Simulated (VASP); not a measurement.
Here is a VASP 6.6.1 calculation.

Contents of INCAR:

```
SYSTEM = P
ALGO = Normal
EDIFF = 1E-6
EDIFFG = -0.01
ENCUT = 600
GGA = PE
IBRION = 2
ISIF = 3
ISMEAR = 0
LASPH = .TRUE.
LCHARG = .FALSE.
LREAL = .FALSE.
LWAVE = .FALSE.
NELM = 60
NSW = 100
PREC = Accurate
SIGMA = 0.1
```

File KPOINTS:

```
k-points
0
G
  8 8 20
  0 0 0
```

POSCAR

```
P
1.0
    5.7323327736      0.0000000000      0.0000000000
    0.0000000000      5.7323327736      0.0000000000
    0.0000000000      0.0000000000      2.3996727498
P
4
Direct
    0.6977672866      0.0000000000      0.0000000000
    0.3022327134      0.0000000000      0.0000000000
    0.0000000000      0.6977672866      0.0000000000
    0.0000000000      0.3022327134      0.0000000000
```

Potentials or basis: VASP PAW PBE potentials, release 64 (P).

Run with:

```console
$ cat potpaw_PBE.64/P/POTCAR > POTCAR
$ mpirun -np 1 vasp_std > vasp.out
```

(1) What does it give for the relaxed cell?

(2) Predict the band gap on the k mesh.

(3) Predict the space group after relaxing (to 0.1 Å).

(4) Estimate the relaxed volume.

Answers

(1) a = 5.744 Å, b = 5.744 Å, c = 2.400 Å, α = 90.00°, β = 90.00°, γ = 90.00°.

(2) zero (bands 10 and 11 overlap by 4.15 eV).

(3) P4/mmm (No. 123).

(4) 19.80 Å³/atom.

The PBE cell relaxation behind this (4 atoms in its input) needed 7 min of wall time on one MPI rank of Intel Xeon Platinum 8488C (Sapphire Rapids). The host was shared with other jobs, which can slow a run.
